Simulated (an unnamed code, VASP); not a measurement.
# SnAs2: VASP beside the unnamed code

```
Sn As
1.0
    -1.78704    1.78704    5.30975
     1.78704   -1.78704    5.30975
     1.78704    1.78704   -5.30975
Sn As
1 2
Direct
  0.00000 0.00000 0.00000
  0.30060 0.30060 0.00000
  0.69940 0.69940 0.00000
```

Alike in both runs: functional PBE; k mesh 18 × 18 × 18; occupations gaussian, width 0.1 eV; no spin polarisation.

The unnamed code relaxed the structure, and its values are those at the end. VASP's run is a single point on that final structure, the one shown.

|  | VASP | unnamed code |
| --- | --- | --- |
| version | VASP 6.6.1 | unnamed code |
| potentials or method | VASP PAW PBE potentials, release 64 (Sn_d, As) | scalar-relativistic, plane waves, PAW |
| plane-wave cutoff (eV) | 520 | 420 |
| valence electrons in the cell | 24 | 44 |

|  | VASP | unnamed code | unnamed code less VASP |
| --- | --- | --- | --- |
| gap on the k mesh at the Fermi level (eV) | none | none | - |
| pressure (GPa) | 0.1 | 0.0 | -0.06 |
| rms of the force components (eV/Å) | 0.006 | 0.000 | -0.0056 |

A gap of «none» marks a metal or a gap that the smearing closes. With one functional, cell and mesh, what is left measures potentials, basis and numerics. VASP's potentials hold 24 valence electrons a cell and the unnamed code's 44, so a difference there can come from the potentials and not from the codes.

How long it took:

- unnamed code: 210 s of wall time on 1 thread of an Arm Neoverse V1, started by `dft run input.yaml --threads 1 --pin off --max-ram 2560MiB --backend cpu --events-out ev --progress --plain --runs-dir out`.

Each run was timed once on a host shared with other jobs, which can slow it. The unnamed code's time covers its whole relaxation, of 5 steps. The unnamed code was a development build. These times show the scale of the cost.
